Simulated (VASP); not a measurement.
A run of VASP 6.6.1:

Contents of POSCAR:

```
SnSe2
1.0
    3.7968413870      0.0000000000      0.0000000000
   -1.8984206935      3.2881610953      0.0000000000
    0.0000000000      0.0000000000     30.0650267632
Sn Se
1 2
Direct
    0.0000000000      0.0000000000      0.2993511388
    0.3333333333      0.6666666667      0.3521109358
    0.6666666667      0.3333333333      0.2465913418
```

Contents of INCAR.step1:

```
SYSTEM = SnSe2
PREC = Accurate
ENCUT = 400
EDIFF = 1E-5
ISMEAR = 0
SIGMA = 0.01
LREAL = .FALSE.
LASPH = .TRUE.
NELM = 120
ALGO = Normal
ISIF = 2
LWAVE = .TRUE.
LDIPOL = .TRUE.
IDIPOL = 3
DIPOL = 0.5 0.5 0.299
NBANDS = 20
GGA = PE
GGA_COMPAT = .FALSE.
NELMDL = -8
```

Contents of INCAR.step2:

```
SYSTEM = SnSe2
PREC = Accurate
ENCUT = 400
EDIFF = 1E-6
ISMEAR = 0
SIGMA = 0.01
LREAL = .FALSE.
LASPH = .TRUE.
NELM = 120
ALGO = Normal
ISIF = 2
LWAVE = .FALSE.
LCHARG = .TRUE.
LDIPOL = .TRUE.
IDIPOL = 3
DIPOL = 0.5 0.5 0.299
GGA = PE
LHFCALC = .TRUE.
HFSCREEN = 0.2079
PRECFOCK = Normal
LELF = .TRUE.
LVHAR = .TRUE.
LVACPOTAV = .TRUE.
NBANDS = 20
ISTART = 1
GGA_COMPAT = .FALSE.
```

Contents of KPOINTS:

```
regular mesh
0
G
  6 6 1
  0 0 0
```

Potentials or basis: VASP PAW PBE potentials, release 64 (Sn_d, Se).

Launch:

```bash
$ cat potpaw_PBE.64/Sn_d/POTCAR potpaw_PBE.64/Se/POTCAR > POTCAR
$ cp INCAR.step1 INCAR
$ mpirun -np 1 vasp_std > vasp.out
$ cp INCAR.step2 INCAR
$ mpirun -np 1 vasp_std > vasp.out
```

Hardware: 1 thread of Intel(R) Xeon(R) Platinum 8488C (Sapphire Rapids), on a shared host.

Q: How long does it take, and how much memory?

A: Wall time 21 min on 1 thread of Intel(R) Xeon(R) Platinum 8488C (Sapphire Rapids) (shared host), peak memory 0.55 GiB. Counts: k points 7.
